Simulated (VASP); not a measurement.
A run of VASP 6.6.1 is set up as follows.

File INCAR:

```
PREC = Accurate ; ENCUT = 520
EDIFF = 1E-7 ; ISMEAR = -1
SIGMA = 0.02 ; LREAL = F
LASPH = T ; NELM = 60
ALGO = Normal ; ISIF = 2
LWAVE = F ; LCHARG = F
LDIPOL = T ; IDIPOL = 3
DIPOL = 0.5 0.5 0.297 ; GGA = PE
NBANDS = 20
```

KPOINTS

```
Automatic mesh
0
Gamma
  12 12 1
```

POSCAR

```
SnTeSe
1.0
    3.9915431351      0.0000000000      0.0000000000
   -1.9957715675      3.4567777553      0.0000000000
    0.0000000000      0.0000000000     30.3372957568
Sn Se Te
1 1 1
Direct
    0.0000000000      0.0000000000      0.2992540689
    0.3333333333      0.6666666667      0.3499058167
    0.6666666667      0.3333333333      0.2408337453
```

Potentials or basis: VASP PAW PBE potentials, release 64 (Sn_d, Se, Te).

The run is started by

```console
$ cat potpaw_PBE.64/Sn_d/POTCAR potpaw_PBE.64/Se/POTCAR potpaw_PBE.64/Te/POTCAR > POTCAR
$ mpirun -np 1 vasp_std > vasp.out
```

Problem. What does it give for the largest force?

Solution. 0.398 eV/Å.

Problem. Estimate the band gap on the k mesh.

Solution. Zero (bands 13 and 14 overlap by 0.03 eV).

Forces in eV/Å, atoms in the order of the input:
```
Sn   0.000  0.000  0.127
Se   0.000  0.000  0.272
Te   0.000  0.000 -0.398
```

Caveat: spin-orbit coupling is left out, which moves the levels of the heavy elements.

Timing: the PBE single point behind this (3 atoms in its input) took 4.2 min of wall time on one MPI rank of Intel Xeon 6975P-C (Granite Rapids). The host was shared with other jobs.
